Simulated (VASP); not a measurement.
Wanted: the native input for a VASP 6.6.1 run.

```yaml
Task: single point
Functional: r2SCAN
Potentials_or_basis: VASP PAW PBE potentials, release 64 (Y_sv)
Cutoff: 520 eV
k_mesh: 11 × 11 × 11
Occupations: gaussian, width 0.05 eV
Spin: no spin polarisation
Dipole_correction: no
Further_INCAR_settings: ALGO = Normal; EDIFF = 1e-06; NBANDS = 18
```

Crystal: Y.

```
Y
1.0
     0.00000    3.45721    3.45721
     3.45721    0.00000    3.45721
     3.45721    3.45721    0.00000
Y
2
Direct
  0.00000 0.00000 0.00000
  0.25000 0.25000 0.25000
```

This isn't the form of Y at room conditions, which is hcp.

The input as run:

POSCAR

```
Y
1.0
    0.0000000000      3.4572115881      3.4572115881
    3.4572115881      0.0000000000      3.4572115881
    3.4572115881      3.4572115881      0.0000000000
Y
2
Direct
    0.0000000000      0.0000000000      0.0000000000
    0.2500000000      0.2500000000      0.2500000000
```

INCAR.step1

```
ALGO = Normal
EDIFF = 1E-4
ENCUT = 520
GGA = PE
ISMEAR = 0
LASPH = T
LCHARG = F
LREAL = F
LWAVE = T
NBANDS = 18
NELM = 60
PREC = Accurate
SIGMA = 0.05
```

INCAR.step2

```
ALGO = Normal
EDIFF = 1E-6
ENCUT = 520
ISIF = 2
ISMEAR = 0
ISTART = 1
LASPH = T
LCHARG = T
LELF = T
LMIXTAU = T
LREAL = F
LVHAR = T
LWAVE = F
METAGGA = R2SCAN
NBANDS = 18
NELM = 60
PREC = Accurate
SIGMA = 0.05
```

KPOINTS

```
k-points
0
Gamma
  11 11 11
```

Potentials or basis: VASP PAW PBE potentials, release 64 (Y_sv).

Run with:

```console
$ cat potpaw_PBE.64/Y_sv/POTCAR > POTCAR
$ cp INCAR.step1 INCAR
$ mpirun -np 1 vasp_std > vasp.out
$ cp INCAR.step2 INCAR
$ mpirun -np 1 vasp_std > vasp.out
```

It gave:

| Property | Result |
| --- | --- |
| Pressure | 0.2 GPa |
| Band gap on the k mesh | zero (bands 11 and 12 overlap by 0.74 eV) |

Caveat: the PAW data sets were made with another functional, which shifts forces and pressure a little.

It took 4.5 min on 1 thread of AMD EPYC 9R45 96-Core Processor (Zen 5) (shared host), peak memory 0.24 GiB.
